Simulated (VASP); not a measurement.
Crystal: CdSe.

```
Cd Se
1.0
     8.60000    0.00000    0.00000
    -4.30000    7.44782    0.00000
     0.00000    0.00000   14.04000
Cd Se
16 16
Direct
  0.16667 0.33333 0.00000
  0.16667 0.33333 0.50000
  0.16667 0.83333 0.00000
  0.16667 0.83333 0.50000
  0.66667 0.33333 0.00000
  0.66667 0.33333 0.50000
  0.66667 0.83333 0.00000
  0.66667 0.83333 0.50000
  0.33333 0.16667 0.25000
  0.33333 0.16667 0.75000
  0.33333 0.66667 0.25000
  0.33333 0.66667 0.75000
  0.83333 0.16667 0.25000
  0.83333 0.16667 0.75000
  0.83333 0.66667 0.25000
  0.83333 0.66667 0.75000
  0.16667 0.33333 0.19250
  0.16667 0.33333 0.69250
  0.16667 0.83333 0.19250
  0.16667 0.83333 0.69250
  0.66667 0.33333 0.19250
  0.66667 0.33333 0.69250
  0.66667 0.83333 0.19250
  0.66667 0.83333 0.69250
  0.33333 0.16667 0.44250
  0.33333 0.16667 0.94250
  0.33333 0.66667 0.44250
  0.33333 0.66667 0.94250
  0.83333 0.16667 0.44250
  0.83333 0.16667 0.94250
  0.83333 0.66667 0.44250
  0.83333 0.66667 0.94250
```

Base run:

- Program: VASP 6.6.1
- Functional: r2SCAN
- Potentials or basis: VASP PAW PBE potentials, release 64 (Cd, Se)
- Cutoff: 520 eV
- k mesh: 3 × 3 × 2
- Occupations: gaussian, width 0.01 eV
- Spin: no spin polarisation

Its results: band gap on the k mesh 1.19 eV; pressure 1.8 GPa; largest force 0.284 eV/Å.

**Question.** The run is repeated on the same cell with these changes: functional from r2SCAN to PBEsol. What comes out?

**Answer.** Band gap on the k mesh 0.58 eV; pressure 0.5 GPa; largest force 0.273 eV/Å.

Caveats: the PAW data sets were made with another functional, which shifts forces and pressure a little; semilocal functionals underestimate gaps, and a narrow one can read as zero (at least some runs).

Run times: of two timed runs behind this (inputs of 32 atoms), the shorter took 2.4 min of wall time and the longer 5.8 min, on one NVIDIA H100 GPU, with one MPI rank of AMD EPYC 7R13 (Zen 3). Launch command: `mpirun -np 1 vasp_std > vasp.out`. The hosts and some GPUs were shared with other jobs.
